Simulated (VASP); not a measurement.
# PtS2 in VASP: further runs

The runs below take PtS2 through single point, with PBE+D3(BJ).

All numbers are computed with VASP 6.6.1; they aren't measurements. Logs are shortened: lines on timing, memory, paths and dates and some standing lists are left out, and cuts for length are marked.

### Step 1. The cell of the first run

The cell holds a slab with vacuum, 6 atoms: a = 3.541 Å, b = 3.541 Å, c = 22.467 Å, α = 90.00°, β = 90.00°, γ = 120.00°.

### Step 2. Single point, PBE+D3(BJ) (layers slid over each other)

INCAR

```
  PREC = Accurate
  ENCUT = 520
  EDIFF = 1E-7
  ISMEAR = 0
  SIGMA = 0.05
  LREAL = False
  LASPH = True
  NELM = 80
  ALGO = Normal
  ISIF = 2
  LWAVE = False
  LCHARG = False
  LDIPOL = True
  IDIPOL = 3
  DIPOL = 0.5 0.5 0.376
  GGA = PE
  IVDW = 12
  NBANDS = 31
```

KPOINTS

```
Automatic mesh
0
Gamma
  9 9 1
```

POSCAR

```
PtS2
1.0
    3.5414386157      0.0000000000      0.0000000000
   -1.7707193078      3.0669758072      0.0000000000
    0.0000000000      0.0000000000     22.4671575440
S Pt
4 2
Direct
    0.6666666667      0.3333333333      0.2002923597
    0.3333333333      0.6666666667      0.3108349936
    0.8333333333      0.6666666667      0.4416926686
    0.5000000000      1.0000000000      0.5522353026
    0.0000000000      0.0000000000      0.2555636767
    0.1666666667      0.3333333333      0.4969639856
```

Potentials or basis: VASP PAW PBE potentials, release 64 (S, Pt).

On the command line:

```console
> cat potpaw_PBE.64/S/POTCAR potpaw_PBE.64/Pt/POTCAR > POTCAR
> mpirun -np 1 vasp_std > vasp.out
```

OUTCAR:

```text
PREC = Accurate
   ENCUT = 520
   EDIFF = 1E-7
   ISMEAR = 0
   LREAL = False
   LASPH = True
   NELM = 80
   ISIF = 2
   GGA = PE
   IVDW = 12
 IVDW          = 12

 ion  position               nearest neighbor table
   1  0.667  0.333  0.200-   5 2.39   5 2.39   5 2.39
   2  0.333  0.667  0.311-   5 2.39   5 2.39   5 2.39
   3  0.833  0.667  0.442-   6 2.39   6 2.39   6 2.39
   4  0.500  0.000  0.552-   6 2.39   6 2.39   6 2.39
   5  0.000  0.000  0.256-   2 2.39   2 2.39   2 2.39   1 2.39   1 2.39   1 2.39
   6  0.167  0.333  0.497-   4 2.39   3 2.39   3 2.39   4 2.39   4 2.39   3 2.39

  LATTYP: Found a hexagonal cell.
 ALAT       =     3.5414386157
 C/A-ratio  =     6.3440765130

  Lattice vectors:

 A1 = (   3.5414386157,   0.0000000000,   0.0000000000)
 A2 = (  -1.7707193078,   3.0669758072,   0.0000000000)
 A3 = (   0.0000000000,   0.0000000000,  22.4671575440)

Analysis of symmetry for initial positions (statically):
=====================================================================
 Subroutine PRICEL returns:
 Original cell was already a primitive cell.

 Routine SETGRP: Setting up the symmetry group for a
 hexagonal supercell.

 Subroutine GETGRP returns: Found  4 space group operations
 (whereof  2 operations were pure point group operations)
 out of a pool of 24 trial point group operations.

The static configuration has the point symmetry C_1h.
 The point group associated with its full space group is C_2h.

Analysis of symmetry for dynamics (positions and initial velocities):
=====================================================================
 Subroutine PRICEL returns:
 Original cell was already a primitive cell.

 Routine SETGRP: Setting up the symmetry group for a
 hexagonal supercell.

 Subroutine GETGRP returns: Found  4 space group operations
 (whereof  2 operations were pure point group operations)
 out of a pool of 24 trial point group operations.

The dynamic configuration has the point symmetry C_1h.
 The point group associated with its full space group is C_2h.

 Subroutine INISYM returns: Found  4 space group operations
 (whereof  2 operations are pure point group operations),
 and found     1 'primitive' translations

----------------------------------------------------------------------------------------

                                     Primitive cell

  volume of cell :     244.0272

  direct lattice vectors                    reciprocal lattice vectors
     3.541438616  0.000000000  0.000000000     0.282371123  0.163027044  0.000000000
    -1.770719308  3.066975807  0.000000000     0.000000000  0.326054088  0.000000000
     0.000000000  0.000000000 22.467157544     0.000000000  0.000000000  0.044509413

  length of vectors
     3.541438616  3.541438616 22.467157544     0.326054088  0.326054088  0.044509413

  position of ions in fractional coordinates (direct lattice)
     0.666666667  0.333333333  0.200292360
     0.333333333  0.666666667  0.310834994
     0.833333333  0.666666667  0.441692669
     0.500000000  0.000000000  0.552235303
     0.000000000  0.000000000  0.255563677
     0.166666667  0.333333333  0.496963986

  ion indices of the primitive-cell ions
   primitive index   ion index
                 1           1
                 2           2
                 3           3
                 4           4
                 5           5
                 6           6

----------------------------------------------------------------------------------------

 KPOINTS: Automatic mesh

Automatic generation of k-mesh.
 Grid dimensions read from file:
 generate k-points for:    9    9    1

 Generating k-lattice:

  Cartesian coordinates                     Fractional coordinates (reciprocal lattice)
     0.031374569  0.018114116  0.000000000     0.111111111  0.000000000  0.000000000
     0.000000000  0.036228232  0.000000000     0.000000000  0.111111111  0.000000000
     0.000000000  0.000000000  0.044509413     0.000000000  0.000000000  1.000000000

  Length of vectors
     0.036228232  0.036228232  0.044509413

  Shift w.r.t. Gamma in fractional coordinates (k-lattice)
     0.000000000  0.000000000  0.000000000

 Subroutine IBZKPT returns following result:
 ===========================================

 Found     25 irreducible k-points:

 Following reciprocal coordinates:
            Coordinates               Weight
  0.000000  0.000000  0.000000      1.000000
  0.111111 -0.000000  0.000000      4.000000
  0.000000  0.111111  0.000000      2.000000
  0.222222 -0.000000  0.000000      4.000000
  0.000000  0.222222  0.000000      2.000000
  0.333333  0.000000  0.000000      4.000000
[... 16 lines left out ...]
 -0.222222 -0.444444  0.000000      4.000000
  0.444444  0.333333  0.000000      4.000000
   k-points           NKPTS =     25   k-points in BZ     NKDIM =     25   number of bands    NBANDS=     31
   number of dos      NEDOS =    301   number of ions     NIONS =      6
   total plane-waves  NPLWV = 131712
   dimension x,y,z NGX =    28 NGY =   28 NGZ =  168
   dimension x,y,z NGXF=    56 NGYF=   56 NGZF=  336
   ions per type =               4   2
   NGX,Y,Z   is equivalent  to a cutoff of  13.14, 13.14, 12.43 a.u.
   NGXF,Y,Z  is equivalent  to a cutoff of  26.29, 26.29, 24.86 a.u.
 SYSTEM =  unknown system
   PREC   = accura    normal or accurate (medium, high low for compatibility)
   ISTART =      0    job   : 0-new  1-cont  2-samecut
   ICHARG =      2    charge: 1-file 2-atom 10-const
   ISPIN  =      1    spin polarized calculation?
   LNONCOLLINEAR =      F non collinear calculations
   LSORBIT =      F    spin-orbit coupling
   LASPH  =      T    aspherical Exc in radial PAW
   ENCUT  =  520.0 eV  38.22 Ry    6.18 a.u.   6.58  6.58 41.77*2*pi/ulx,y,z
   NELM   =     80;   NELMIN=  2; NELMDL= -5     # of ELM steps
   EDIFF  = 0.1E-06   stopping-criterion for ELM
   LREAL  =      F    real-space projection
   EDIFFG = 0.1E-05   stopping-criterion for IOM
   NSW    =      0    number of steps for IOM
   IBRION =     -1    ionic relax: 0-MD 1-quasi-New 2-CG
   NFREE  =      0    steps in history (QN), initial steepest desc. (CG)
   ISIF   =      2    stress and relaxation
   ISYM   =      2    0-nonsym 1-usesym 2-fastsym
   POTIM  = 0.5000    time-step for ionic-motion
   TEBEG  =    0.0;   TEEND  =   0.0 temperature during run
   PSTRESS=    0.0 pullay stress
   NELECT =      44.0000    total number of electrons
   NUPDOWN=      -1.0000    fix difference up-down
   EMIN   =  10.00;   EMAX   =-10.00  energy-range for DOS
   EFERMI =   0.00;   METHOD = LEGACY
   ISMEAR =     0;   SIGMA  =   0.05  broadening in eV -4-tet -1-fermi 0-gaus
   EFERMI_NEDOS =   21; number of points for ismear=-14 and -15
   IALGO  =     38    algorithm
   IMIX   =      4    mixing-type and parameters
     AMIX     =   0.40;   BMIX     =  1.00
     AMIX_MAG =   1.60;   BMIX_MAG =  1.00
  volume/ion in A,a.u.               =      40.67       274.46
  Fermi-wavevector in a.u.,A,eV,Ry     =   0.924868  1.747747 11.638157  0.855380
  Thomas-Fermi vector in A             =   2.050660
   LORBIT       =      0    0 simple, 1 ext, 2 COOP (PROOUT), +10 PAW based schemes
   GGA     = PE    functional components
   LHFCALC =     F    Hartree Fock is set to
   AEXX    =    0.0000 exact exchange contribution
   IVDW    =    12    specifies the selected vdW correction
   LEPSILON=     F    determine dielectric tensor
   LRPA    =     F    only Hartree local field effects (RPA)
 non-spin polarized calculation
 Gauss-broadening in eV      SIGMA  =   0.05
  energy-cutoff  :      520.00
  volume of cell :      244.03
 maximum number of plane-waves:      6671
   NGX = 13   NGY = 13   NGZ = 83

 number of electron      44.0000001 magnetization

 dipolmoment           0.000000      0.000000     -0.000007 electrons x Angstroem

 Free energy of the ion-electron system (eV)
  ---------------------------------------------------
  ext. energy  EPLUGINS =         0.00000000
  ---------------------------------------------------
  free energy    TOTEN  =       -30.85000954 eV

  energy without entropy =      -30.85000954  energy(sigma->0) =      -30.85000954

 E-fermi :  -0.1276     XC(G=0):  -5.3961

 val. band max:       -0.3956394557   @ k =   0.1111   0.1111   0.0000
 cond. band min:       0.7791846436   @ k =   0.0000   0.2222   0.0000
 fundamental gap:      1.1748240992
 Fermi energy:        -0.1275583923

 k-point     1 :       0.0000    0.0000    0.0000
  band No.  band energies     occupation
      1     -14.9631      2.00000
      2     -14.8473      2.00000
      3     -12.8299      2.00000
      4     -12.5838      2.00000
      5      -6.4110      2.00000
      6      -6.4014      2.00000
[... 23 lines left out ...]
     30       5.2851      0.00000
     31       5.5979      0.00000

 k-point     2 :       0.1111   -0.0000    0.0000
  band No.  band energies     occupation
      1     -14.8085      2.00000
      2     -14.6935      2.00000
      3     -12.8493      2.00000
      4     -12.6264      2.00000
      5      -6.4634      2.00000
      6      -6.3696      2.00000
[... 23 lines left out ...]
     30       5.9209      0.00000
     31       5.9468      0.00000

 k-point     3 :       0.0000    0.1111    0.0000
  band No.  band energies     occupation
      1     -14.8097      2.00000
      2     -14.6926      2.00000
      3     -12.8523      2.00000
      4     -12.6235      2.00000
      5      -6.4615      2.00000
      6      -6.3631      2.00000
[... 703 lines left out ...]
     30       7.7188      0.00000
     31       7.8698      0.00000

 k-point    24 :       0.4444    0.3333    0.0000
  band No.  band energies     occupation
      1     -13.1206      2.00000
      2     -13.1121      2.00000
      3     -12.9630      2.00000
      4     -12.9574      2.00000
      5      -6.7069      2.00000
      6      -6.6161      2.00000
[... 23 lines left out ...]
     30       7.6070      0.00000
     31       7.8541      0.00000

 [... further k-points ...]

------------------------ aborting loop because EDIFF is reached ----------------------------------------

 vacuum level on the upper side and lower side of the slab       (xc-potential included)        -0.236        -0.236

 Edisp (eV)   -1.98822

 E8    (eV) :    -0.8241

  FORCE on cell =-STRESS in cart. coord.  units (eV):
  Direction    XX          YY          ZZ          XY          YZ          ZX
  --------------------------------------------------------------------------------------
  -------------------------------------------------------------------------------------
  Total      -0.18556    -0.53020    -0.55868    -0.00000    -0.03886    -0.00000
  in kB      -1.21828    -3.48104    -3.66805    -0.00000    -0.25513    -0.00000
  external pressure =       -2.79 kB  Pullay stress =        0.00 kB

 VOLUME and BASIS-vectors are now :
 -----------------------------------------------------------------------------
  energy-cutoff  :      520.00
  volume of cell :      244.03
      direct lattice vectors                 reciprocal lattice vectors
     3.541438616  0.000000000  0.000000000     0.282371123  0.163027044  0.000000000
    -1.770719308  3.066975807  0.000000000     0.000000000  0.326054088  0.000000000
     0.000000000  0.000000000 22.467157544     0.000000000  0.000000000  0.044509413

 POSITION                                       TOTAL-FORCE (eV/Angst)
 -----------------------------------------------------------------------------------
      1.77072      1.02233      4.50000         0.000000      0.015799      0.022637
     -0.00000      2.04465      6.98358         0.000000      0.045514     -0.096108
      1.77072      2.04465      9.92358        -0.000000     -0.045514      0.096108
      1.77072      0.00000     12.40716        -0.000000     -0.015799     -0.022637
      0.00000      0.00000      5.74179        -0.000000     -0.040628      0.109428
      0.00000      1.02233     11.16537         0.000000      0.040628     -0.109428
 -----------------------------------------------------------------------------------
    total drift:                               -0.000000     -0.000000     -0.000207

  FREE ENERGIE OF THE ION-ELECTRON SYSTEM (eV)
  ---------------------------------------------------
  free  energy   TOTEN  =       -32.8382282840 eV

  energy  without entropy=      -32.8382282840  energy(sigma->0) =      -32.83822828

 vacuum level on the upper side and lower side of the slab         5.276         5.276
```

It took 3.6 min on 1 thread of Intel Xeon Platinum 8488C (Sapphire Rapids), shared host; peak memory 0.42 GiB.

What came out:

```yaml
Free_energy: -32.8382 eV
Largest_force: 0.117 eV/Å
Band_gap_on_the_k_mesh: 1.17 eV (least direct gap 1.30 eV)
Dispersion_energy_per_atom: -0.331 eV
```

Forces on the atoms (eV/Å):
```
S    0.000  0.016  0.023
S    0.000  0.046 -0.096
S    0.000 -0.046  0.096
S    0.000 -0.016 -0.023
Pt   0.000 -0.041  0.109
Pt   0.000  0.041 -0.109
```

Caveat: the cell differs from its parent crystal (layers slid over each other); spin-orbit coupling is left out, which moves the levels of the heavy elements.

### Step 3. Single point, PBE+D3(BJ) (layers slid over each other)

INCAR

```
SYSTEM = PtS2
ALGO = Normal ; DIPOL = 0.5 0.5 0.388
EDIFF = 1E-7 ; ENCUT = 520
GGA = PE ; IDIPOL = 3
ISIF = 2 ; ISMEAR = 0
IVDW = 12 ; LASPH = .True.
LCHARG = .True. ; LDIPOL = .True.
LELF = .True. ; LREAL = .False.
LVACPOTAV = .True. ; LVHAR = .True.
LWAVE = .False. ; NBANDS = 31
NELM = 100 ; PREC = Accurate
SIGMA = 0.05
```

KPOINTS

```
k-points
0
Gamma
  9 9 1
  0 0 0
```

POSCAR

```
PtS2
1.0
    3.5414386157      0.0000000000      0.0000000000
   -1.7707193078      3.0669758072      0.0000000000
    0.0000000000      0.0000000000     22.4671575440
S Pt
4 2
Direct
    0.6666666667      0.3333333333      0.2002923597
    0.3333333333      0.6666666667      0.3108349936
    0.8333333333      0.6666666667      0.4648375635
    0.5000000000      1.0000000000      0.5753801975
    0.0000000000      0.0000000000      0.2555636767
    0.1666666667      0.3333333333      0.5201088805
```

Potentials or basis: VASP PAW PBE potentials, release 64 (S, Pt).

On the command line:

```console
> cat potpaw_PBE.64/S/POTCAR potpaw_PBE.64/Pt/POTCAR > POTCAR
> mpirun -np 1 vasp_std > vasp.out
```

Run time: 4.3 min. Hardware: 1 thread of Intel Xeon Platinum 8488C (Sapphire Rapids), shared host; peak memory 0.45 GiB.

Results (log left out):

| Item | Value |
| --- | --- |
| Free energy | -32.7894 eV |
| Largest force | 0.074 eV/Å |
| Band gap on the k mesh | 1.46 eV (least direct gap 1.56 eV) |
| Dispersion energy per atom | -0.315 eV |

Forces in eV/Å, atoms in the order of the input:
```
S    0.000  0.004  0.039
S    0.000  0.009  0.010
S    0.000 -0.009 -0.010
S    0.000 -0.004 -0.039
Pt   0.000 -0.011  0.073
Pt   0.000  0.011 -0.073
```

Levels at points of the mesh, in eV from the valence-band top:
```csv
k point,band 19,band 20,band 21,band 22,band 23,band 24,band 25,band 26
"(0.00, 0.00, 0.00)",-0.49,-0.48,-0.46,-0.44,2.96,2.99,3.02,3.05
```

Caveat: the cell differs from its parent crystal (layers slid over each other); spin-orbit coupling is left out, which moves the levels of the heavy elements.
